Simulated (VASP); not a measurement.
Input of a VASP 6.6.1 run:

Contents of INCAR:

```
SYSTEM = GeMo17S36
PREC = Accurate ; ENCUT = 520
EDIFF = 1E-7 ; ISMEAR = -1
SIGMA = 0.01 ; LREAL = Auto
LASPH = .True. ; NELM = 100
ALGO = Normal ; ISIF = 2
LWAVE = .False. ; LCHARG = .False.
GGA = PE ; NBANDS = 267
LUSENCCL = .False.
```

File KPOINTS:

```
regular mesh
0
Gamma
  3 3 2
  0 0 0
```

The input POSCAR:

```
GeMo17S36
1.0
    9.5070000000      0.0000000000      0.0000000000
   -4.7535000000      8.2333035138      0.0000000000
    0.0000000000      0.0000000000     12.3240000000
Ge Mo S
1 17 36
Direct
    0.1111111111      0.2222222222      0.2500000000
    0.1126206606      0.5643756970      0.2500000000
    0.1126206606      0.8815782970      0.2500000000
    0.4517550364      0.2207126727      0.2500000000
    0.4517550364      0.5643756970      0.2500000000
    0.4444444444      0.8888888889      0.2500000000
    0.7689576363      0.2207126727      0.2500000000
    0.7777777778      0.5555555556      0.2500000000
    0.7689576363      0.8815782970      0.2500000000
    0.2222180501      0.1111152833      0.7500000000
    0.2222180501      0.4444361002      0.7500000000
    0.2221210550      0.7777271941      0.7500000000
    0.5556061392      0.1112122784      0.7500000000
    0.5555244750      0.4444289041      0.7500000000
    0.5556061392      0.7777271941      0.7500000000
    0.8888972332      0.1111152833      0.7500000000
    0.8889044292      0.4444289041      0.7500000000
    0.8889044292      0.7778088584      0.7500000000
    0.1111111111      0.2222222222      0.6232677820
    0.1110764048      0.5554791750      0.6232518407
    0.1110764048      0.8889305632      0.6232518407
    0.4444027701      0.2222569285      0.6232518407
    0.4444027701      0.5554791750      0.6232518407
    0.4444444444      0.8888888889      0.6234104316
    0.7778541584      0.2222569285      0.6232518407
    0.7777777778      0.5555555556      0.6232721706
    0.7778541584      0.8889305632      0.6232518407
    0.2256718378      0.1076614956      0.1256278402
    0.2256718378      0.4513436755      0.1256278402
    0.2247042504      0.7790187918      0.1205609667
    0.5543145415      0.1086290830      0.1205609667
    0.5545604459      0.4439468896      0.1238100924
    0.5543145415      0.7790187918      0.1205609667
    0.8819896578      0.1076614956      0.1256278402
    0.8893864437      0.4439468896      0.1238100924
    0.8893864437      0.7787728874      0.1238100924
    0.1111111111      0.2222222222      0.8767322180
    0.1110764048      0.5554791750      0.8767481593
    0.1110764048      0.8889305632      0.8767481593
    0.4444027701      0.2222569285      0.8767481593
    0.4444027701      0.5554791750      0.8767481593
    0.4444444444      0.8888888889      0.8765895684
    0.7778541584      0.2222569285      0.8767481593
    0.7777777778      0.5555555556      0.8767278294
    0.7778541584      0.8889305632      0.8767481593
    0.2256718378      0.1076614956      0.3743721598
    0.2256718378      0.4513436755      0.3743721598
    0.2247042504      0.7790187918      0.3794390333
    0.5543145415      0.1086290830      0.3794390333
    0.5545604459      0.4439468896      0.3761899076
    0.5543145415      0.7790187918      0.3794390333
    0.8819896578      0.1076614956      0.3743721598
    0.8893864437      0.4439468896      0.3761899076
    0.8893864437      0.7787728874      0.3761899076
```

Potentials or basis: VASP PAW PBE potentials, release 64 (Ge_d, Mo_sv, S).

Run with:

```sh
$ cat potpaw_PBE.64/Ge_d/POTCAR potpaw_PBE.64/Mo_sv/POTCAR potpaw_PBE.64/S/POTCAR > POTCAR
$ mpirun -np 1 vasp_std > vasp.out
```

Task: Estimate the pressure.

Result: 3.2 GPa.

Task: Estimate the largest force.

Result: 0.015 eV/Å.

Task: Predict the band gap on the k mesh.

Result: Zero (bands 234 and 235 overlap by 0.20 eV).

Forces in eV/Å, atoms in the order of the input:
```
Ge   0.000  0.000  0.000
Mo  -0.006 -0.011  0.000
Mo  -0.012  0.000  0.000
Mo  -0.006  0.011  0.000
Mo   0.006 -0.011  0.000
Mo   0.000  0.000  0.000
Mo   0.006  0.011  0.000
Mo   0.000  0.000  0.000
Mo   0.012  0.000  0.000
Mo   0.000  0.000  0.000
Mo   0.000  0.000  0.000
Mo  -0.002 -0.001  0.000
Mo   0.000  0.003  0.000
Mo   0.001  0.000  0.000
Mo   0.002 -0.001  0.000
Mo   0.000  0.000  0.000
Mo  -0.001  0.000  0.000
Mo   0.000 -0.001  0.000
S    0.000  0.000  0.010
S    0.000  0.000  0.012
S    0.000  0.000  0.012
S    0.000  0.000  0.012
S    0.000  0.000  0.012
S    0.000  0.000  0.011
S    0.000  0.000  0.012
S    0.000  0.000  0.012
S    0.000  0.000  0.012
S    0.004 -0.003  0.010
S    0.000  0.005  0.010
S    0.008  0.005  0.012
S    0.000 -0.009  0.012
S    0.008  0.005  0.008
S   -0.008  0.005  0.012
S   -0.004 -0.003  0.010
S   -0.008  0.005  0.008
S    0.000 -0.010  0.008
S    0.000  0.000 -0.010
S    0.000  0.000 -0.012
S    0.000  0.000 -0.012
S    0.000  0.000 -0.012
S    0.000  0.000 -0.012
S    0.000  0.000 -0.011
S    0.000  0.000 -0.012
S    0.000  0.000 -0.012
S    0.000  0.000 -0.012
S    0.004 -0.003 -0.010
S    0.000  0.005 -0.010
S    0.008  0.005 -0.012
S    0.000 -0.009 -0.012
S    0.008  0.005 -0.008
S   -0.008  0.005 -0.012
S   -0.004 -0.003 -0.010
S   -0.008  0.005 -0.008
S    0.000 -0.010 -0.008
```

The PBE single point behind this (54 atoms in its input) took 6.9 min of wall time on one NVIDIA H100 GPU, with one MPI rank of AMD EPYC 7R13 (Zen 3). The host and GPU were shared with other jobs, which can slow a run.
